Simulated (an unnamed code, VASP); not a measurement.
# Two plane-wave programs on C

Contents of INCAR:

```
SYSTEM = C
PREC = Accurate
ENCUT = 520
EDIFF = 1E-7
ISMEAR = 0
SIGMA = 0.1
LREAL = .False.
LASPH = .True.
NELM = 80
ALGO = Normal
ISIF = 2
LWAVE = .False.
LCHARG = .False.
LDIPOL = .True.
IDIPOL = 3
DIPOL = 0.5 0.5 0.500
GGA = PE
IVDW = 12
NBANDS = 26
```

KPOINTS

```
regular mesh
0
Gamma
  18 18 1
  0 0 0
```

POSCAR

```
C
1.0
    2.4651438534      0.0000000000      0.0000000000
   -1.2325719267      2.1348772010      0.0000000000
    0.0000000000      0.0000000000     46.2216185460
C
8
Direct
    0.0000000000      0.0000000000      0.3902089530
    0.6666666667      0.3333333333      0.3902007896
    0.0000000000      0.0000000000      0.4634450947
    0.3333333333      0.6666666667      0.4634471282
    0.0000000000      0.0000000000      0.5365549053
    0.6666666667      0.3333333333      0.5365528718
    0.0000000000      0.0000000000      0.6097910470
    0.3333333333      0.6666666667      0.6097992104
```

Input for the unnamed code:

```yaml
crystal:
  lattice:
    - [2.4651438534, 0.0, 0.0]
    - [-1.2325719267, 2.134877201, 0.0]
    - [0.0, 0.0, 46.221618546]
  atoms:
    - { symbol: C, position: [0.0, 0.0, 0.390208953] }
    - { symbol: C, position: [0.6666666667, 0.3333333333, 0.3902007896] }
    - { symbol: C, position: [0.0, 0.0, 0.4634450947] }
    - { symbol: C, position: [0.3333333333, 0.6666666667, 0.4634471282] }
    - { symbol: C, position: [0.0, 0.0, 0.5365549053] }
    - { symbol: C, position: [0.6666666667, 0.3333333333, 0.5365528718] }
    - { symbol: C, position: [0.0, 0.0, 0.609791047] }
    - { symbol: C, position: [0.3333333333, 0.6666666667, 0.6097992104] }
  periodic: [true, true, false]
basis:
  ecutwfc: 420
kpoints:
  mp_grid: { grid: [18, 18, 1] }
  band_path:
    path:
      - [0.0, 0.0, 0.0]
      - [0.05, 0.0, 0.0]
      - [0.1, 0.0, 0.0]
      - [0.15, 0.0, 0.0]
      - [0.2, 0.0, 0.0]
      - [0.25, 0.0, 0.0]
      - [0.3, 0.0, 0.0]
      - [0.35, 0.0, 0.0]
      - [0.4, 0.0, 0.0]
      - [0.45, 0.0, 0.0]
      - [0.5, 0.0, 0.0]
      - [0.4833333333, 0.0333333333, 0.0]
      - [0.4666666667, 0.0666666667, 0.0]
      - [0.45, 0.1, 0.0]
      - [0.4333333333, 0.1333333333, 0.0]
      - [0.4166666667, 0.1666666667, 0.0]
      - [0.4, 0.2, 0.0]
      - [0.3833333333, 0.2333333333, 0.0]
      - [0.3666666667, 0.2666666667, 0.0]
      - [0.35, 0.3, 0.0]
      - [0.3333333333, 0.3333333333, 0.0]
      - [0.3, 0.3, 0.0]
      - [0.2666666667, 0.2666666667, 0.0]
      - [0.2333333333, 0.2333333333, 0.0]
      - [0.2, 0.2, 0.0]
      - [0.1666666667, 0.1666666667, 0.0]
      - [0.1333333333, 0.1333333333, 0.0]
      - [0.1, 0.1, 0.0]
      - [0.0666666667, 0.0666666667, 0.0]
      - [0.0333333333, 0.0333333333, 0.0]
    npoints: 1
hamiltonian:
  xc: pbe
  dispersion: d3bj
scf:
  occupations: { method: gaussian, width: 0.1 }
  n_extra_bands: 6
output:
  forces: true
  stress: true
  eigenvalues: true
  write_density: true
  write_potential: true
  elf: true
  volumetric_format: npy
```

Alike in both runs: task single point; functional PBE; dispersion D3(BJ); k mesh 18 × 18 × 1; occupations gaussian, width 0.1 eV; no spin polarisation.

|  | VASP | unnamed code |
| --- | --- | --- |
| version | VASP 6.6.1 | unnamed code |
| potentials or method | VASP PAW PBE potentials, release 64 (C) | scalar-relativistic, plane waves, PAW |
| plane-wave cutoff (eV) | 520 | 420 |
| valence electrons in the cell | 32 | 32 |

```tsv
	VASP	unnamed code	unnamed code less VASP
gap on the k mesh at the Fermi level (eV)	0.02	0.02	0.000
least direct gap on the mesh (eV)	0.02	0.02	0.000
```

The unnamed code's warnings: xc potential rough in thin density.

Cost of the runs:

|  | unnamed code | VASP |
| --- | --- | --- |
| wall time | 22 s | not given |
| run on | 1 thread | 1 core |
| processor | Intel Xeon Platinum 8488C (Sapphire Rapids) | AMD EPYC 9R45 (Zen 5) |
| launch command | `dft run input.yaml --threads 1 --pin off --max-ram 2560MiB --backend cpu --events-out ev --progress --plain --runs-dir out` | `mpirun -np 1 vasp_std > vasp.out` |

Each time is that of a single run on a host shared with other jobs, which can slow it. A time includes anything else that the run computed. The unnamed code was a development build. These times show the scale of the cost.
